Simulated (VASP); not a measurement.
# SiC (R3m) in VASP: single point with PBEsol

Aim: the single point of SiC with PBEsol.

Program: VASP 6.6.1. These are calculated values, not measurements. Logs are shortened: lines on timing, memory, paths and dates and some standing lists are left out, and cuts for length are marked.

### 1 The cell of the first run

The structure is trigonal, space group R3m (No. 160). The conventional cell has a = 3.235 Å, b = 3.235 Å, c = 7.461 Å, α = 90.00°, β = 90.00°, γ = 120.00°. Within 2.5 Å of Si (site symmetry 3m) lie 4 C at 1.87 to 1.97 Å. Within 2.5 Å of C (site symmetry 3m) lie 4 Si at 1.87 to 1.97 Å.

### 2 Single point, PBEsol

File INCAR:

```
SYSTEM = SiC
ALGO     = Normal         ! electronic algorithm
EDIFF    = 1E-6           ! SCF threshold, eV
ENCUT    = 600            ! plane-wave cutoff, eV
GGA      = PS             ! functional
GGA_COMPAT= .FALSE.      
ISIF     = 2              ! what is computed and relaxed
ISMEAR   = 0              ! smearing method
LASPH    = .TRUE.         ! aspherical terms in the spheres
LCHARG   = .TRUE.         ! write CHGCAR
LELF     = .TRUE.         ! ELF
LREAL    = .FALSE.        ! projectors in reciprocal space
LVHAR    = .TRUE.       
LWAVE    = .FALSE.        ! write WAVECAR
NBANDS   = 11             ! bands
NELM     = 120            ! most SCF steps
PREC     = Accurate       ! precision mode
SIGMA    = 0.05           ! smearing width, eV
```

File KPOINTS:

```
k-points
0
G
  15 15 15
  0 0 0
```

File POSCAR:

```
SiC
1.0
    0.0000000000      2.2873193088      2.2873193088
    2.2873193088      0.0000000000      2.2873193088
    2.1982663437      2.1982663437      0.0890529651
Si C
1 1
Direct
    0.0000000000      0.0000000000      0.0000000000
    0.7500000000      0.7500000000      0.7500000000
```

Potentials or basis: VASP PAW PBE potentials, release 64 (Si, C).

Run with:

```bash
> cat potpaw_PBE.64/Si/POTCAR potpaw_PBE.64/C/POTCAR > POTCAR
> mpirun -np 1 vasp_std > vasp.out
```

OUTCAR:

```text
SYSTEM = SiC
   EDIFF = 1E-6
   ENCUT = 600
   GGA = PS
   ISIF = 2
   ISMEAR = 0
   LASPH = .TRUE.
   LREAL = .FALSE.
   NELM = 120
   PREC = Accurate

 ion  position               nearest neighbor table
   1  0.000  0.000  0.000-   2 1.87   2 1.97   2 1.97   2 1.97
   2  0.750  0.750  0.750-   1 1.87   1 1.97   1 1.97   1 1.97

  LATTYP: Found a trigonal (rhomboedric) cell.
 ALAT       =     3.1100932890
 COS(alpha) =     0.4591127302

  Lattice vectors:

 A1 = (   2.1982663437,  -0.0890529651,  -2.1982663437)
 A2 = (  -0.0890529651,   2.1982663437,  -2.1982663437)
 A3 = (   2.1982663437,   2.1982663437,   0.0890529651)

Analysis of symmetry for initial positions (statically):
=====================================================================
 Subroutine PRICEL returns:
 Original cell was already a primitive cell.

 Routine SETGRP: Setting up the symmetry group for a
 trigonal (rhombohedral) supercell.

 Subroutine GETGRP returns: Found  6 space group operations
 (whereof  6 operations were pure point group operations)
 out of a pool of 12 trial point group operations.

The static configuration has the point symmetry C_3v.

Analysis of symmetry for dynamics (positions and initial velocities):
=====================================================================
 Subroutine PRICEL returns:
 Original cell was already a primitive cell.

 Routine SETGRP: Setting up the symmetry group for a
 trigonal (rhombohedral) supercell.

 Subroutine GETGRP returns: Found  6 space group operations
 (whereof  6 operations were pure point group operations)
 out of a pool of 12 trial point group operations.

The dynamic configuration has the point symmetry C_3v.

 Subroutine INISYM returns: Found  6 space group operations
 (whereof  6 operations are pure point group operations),
 and found     1 'primitive' translations

----------------------------------------------------------------------------------------

                                     Primitive cell

  volume of cell :      22.5360

  direct lattice vectors                    reciprocal lattice vectors
     0.000000000  2.287319309  2.287319309    -0.223115773  0.214077231  0.223115773
     2.287319309  0.000000000  2.287319309     0.214077231 -0.223115773  0.223115773
     2.198266344  2.198266344  0.089052965     0.232154314  0.232154314 -0.232154314

  length of vectors
     3.234757988  3.234757988  3.110093289     0.381300875  0.381300875  0.402103067

[... 87 lines left out ...]
   ISYM   =      2    0-nonsym 1-usesym 2-fastsym
   POTIM  = 0.5000    time-step for ionic-motion
   TEBEG  =    0.0;   TEEND  =   0.0 temperature during run
   PSTRESS=    0.0 pullay stress
   NELECT =       8.0000    total number of electrons
   NUPDOWN=      -1.0000    fix difference up-down
   EMIN   =  10.00;   EMAX   =-10.00  energy-range for DOS
   EFERMI =   0.00;   METHOD = LEGACY
   ISMEAR =     0;   SIGMA  =   0.05  broadening in eV -4-tet -1-fermi 0-gaus
   EFERMI_NEDOS =   21; number of points for ismear=-14 and -15
   IALGO  =     38    algorithm
   IMIX   =      4    mixing-type and parameters
     AMIX     =   0.40;   BMIX     =  1.00
     AMIX_MAG =   1.60;   BMIX_MAG =  1.00
  volume/ion in A,a.u.               =      11.27        76.04
  Fermi-wavevector in a.u.,A,eV,Ry     =   1.159167  2.190507 18.281704  1.343667
  Thomas-Fermi vector in A             =   2.295762
   LORBIT       =      0    0 simple, 1 ext, 2 COOP (PROOUT), +10 PAW based schemes
   GGA     = PS    functional components
   LHFCALC =     F    Hartree Fock is set to
   AEXX    =    0.0000 exact exchange contribution
   IVDW    =     0    specifies the selected vdW correction
   LEPSILON=     F    determine dielectric tensor
   LRPA    =     F    only Hartree local field effects (RPA)
 non-spin polarized calculation
 Gauss-broadening in eV      SIGMA  =   0.05
  energy-cutoff  :      600.00
  volume of cell :       22.54
 maximum number of plane-waves:       770
 NGX is ok and might be reduce to    28

 number of electron       8.0000000 magnetization

 Free energy of the ion-electron system (eV)
  ---------------------------------------------------
  ext. energy  EPLUGINS =         0.00000000
  ---------------------------------------------------
  free energy    TOTEN  =       -15.74374004 eV

  energy without entropy =      -15.74374004  energy(sigma->0) =      -15.74374004

 E-fermi :   7.4683     XC(G=0): -11.1398

 val. band max:        7.2708203505   @ k =   0.0000   0.0000   0.0000
 cond. band min:       8.4187948020   @ k =   0.4667   0.4667   0.0000
 fundamental gap:      1.1479744516
 Fermi energy:         7.4682537967

 k-point     1 :       0.0000    0.0000    0.0000
  band No.  band energies     occupation
      1      -7.6535      2.00000
      2       7.0395      2.00000
      3       7.0395      2.00000
      4       7.2708      2.00000
      5      11.9478      0.00000
      6      13.3965      0.00000
      7      13.3965      0.00000
      8      15.1007      0.00000
      9      21.1317      0.00000
     10      21.1317      0.00000
     11      22.1294      0.00000
[... 309 lines left out ...]
 k-point    24 :       0.2000    0.1333    0.0000
  band No.  band energies     occupation
      1      -6.9289      2.00000
      2       4.7604      2.00000
      3       6.1176      2.00000
      4       6.2934      2.00000
      5      12.3086      0.00000
      6      13.4087      0.00000
      7      15.0683      0.00000
      8      15.9363      0.00000
      9      17.6664      0.00000
     10      21.6222      0.00000
     11      23.8829      0.00000

 [... further k-points ...]

------------------------ aborting loop because EDIFF is reached ----------------------------------------

  FORCE on cell =-STRESS in cart. coord.  units (eV):
  Direction    XX          YY          ZZ          XY          YZ          ZX
  --------------------------------------------------------------------------------------
  -------------------------------------------------------------------------------------
  Total       -2.1066544     -2.1066544     -2.1066544      1.2798366     -1.2798366     -1.2798366
  in kB     -149.7707659   -149.7707659   -149.7707659     90.9888671    -90.9888671    -90.9888671
  external PRESSURE =    -149.7707659 kB  Pullay stress =       0.0000000 kB

 VOLUME and BASIS-vectors are now :
 -----------------------------------------------------------------------------
  energy-cutoff  :      600.00
  volume of cell :       22.54
      direct lattice vectors                 reciprocal lattice vectors
     0.000000000  2.287319309  2.287319309    -0.223115773  0.214077231  0.223115773
     2.287319309  0.000000000  2.287319309     0.214077231 -0.223115773  0.223115773
     2.198266344  2.198266344  0.089052965     0.232154314  0.232154314 -0.232154314

 POSITION                                       TOTAL-FORCE (eV/Angst)
 -----------------------------------------------------------------------------------
      0.00000      0.00000      0.00000        -0.274982     -0.274982      0.274982
      3.36419      3.36419      3.49777         0.274982      0.274982     -0.274982
 -----------------------------------------------------------------------------------
    total drift:                               -0.000069     -0.000069      0.000069

  FREE ENERGIE OF THE ION-ELECTRON SYSTEM (eV)
  ---------------------------------------------------
  free  energy   TOTEN  =       -15.7437400442 eV

  energy  without entropy=      -15.7437400442  energy(sigma->0) =      -15.74374004
```

Wall time 2.4 min (1 thread of AMD EPYC 7R13, shared host); peak memory 0.23 GiB.

Results:

```yaml
Free_energy: -15.7437 eV
Pressure: -15.0 GPa
Largest_force: 0.476 eV/Å
Band_gap_on_the_k_mesh: 1.15 eV (least direct gap 4.00 eV)
```

Forces in eV/Å, atoms in the order of the input:
```
Si  -0.275 -0.275  0.275
C    0.275  0.275 -0.275
```

Stress tensor (GPa, compression positive):
```
-14.98   9.10  -9.10
  9.10 -14.98  -9.10
 -9.10  -9.10 -14.98
```

Caveat: the cell stands under tension; the PAW data sets were made with another functional, which shifts forces and pressure a little. PBEsol gaps usually lie below the measured ones, often by a third to a half.
